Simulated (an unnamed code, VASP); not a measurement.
# Li3IF2 in VASP and in the unnamed code

```
Li I F
1.0
     5.74059    0.00000    0.00000
    -2.87029    4.97149    0.00000
     0.00000    0.00000    3.74882
Li I F
3 1 2
Cartesian
  2.8703 0.0000 1.8744
  -1.4351 2.4857 1.8744
  1.4351 2.4857 1.8744
  0.0000 0.0000 1.8744
  0.0000 3.3143 1.8744
  2.8703 1.6572 1.8744
```

Alike in both runs: task relaxation of cell and atoms; functional PBE; k mesh 6 × 6 × 4; occupations gaussian, width 0.1 eV; no spin polarisation.

```csv
,VASP,unnamed code
version,VASP 6.6.1,unnamed code
potentials or method,"VASP PAW PBE potentials, release 64 (Li_sv, I, F), cutoff 600 eV","scalar-relativistic, plane waves, PAW"
valence electrons in the cell,30,40
```

The unnamed code gave:

| Property | Result |
| --- | --- |
| gap on the k mesh at the Fermi level, each at its own relaxed structure (eV) | 3.49 |
| relaxed volume (Å³/atom) | 26.04 |
| relaxed cell length with the largest relative difference (Å) | 4.723 |

Which values does VASP return?

gap on the k mesh at the Fermi level, each at its own relaxed structure (eV): 3.15; relaxed volume (Å³/atom): 23.94; relaxed cell length with the largest relative difference (Å): 4.341.

One of these differences is far larger than is usual between the two programs; its cause wasn't traced. VASP's potentials hold 30 valence electrons a cell and the unnamed code's 40, so a difference there can come from the potentials and not from the codes.

Spin-orbit coupling is off throughout. Noted on VASP's run: the cutoff is short for stress, so the pressure is rough; the volume moved by over 15 %.

Time and hardware:

- unnamed code: 42 s of wall time on 1 thread of an Arm Neoverse V2, started by `dft run input.yaml --threads 1 --pin off --max-ram 2048MiB --backend cpu --events-out ev --progress --plain --runs-dir out`.

Each time is that of a single run on a host shared with other jobs, which can slow it. The unnamed code's time covers its whole relaxation, of 11 steps. The unnamed code was a development build.
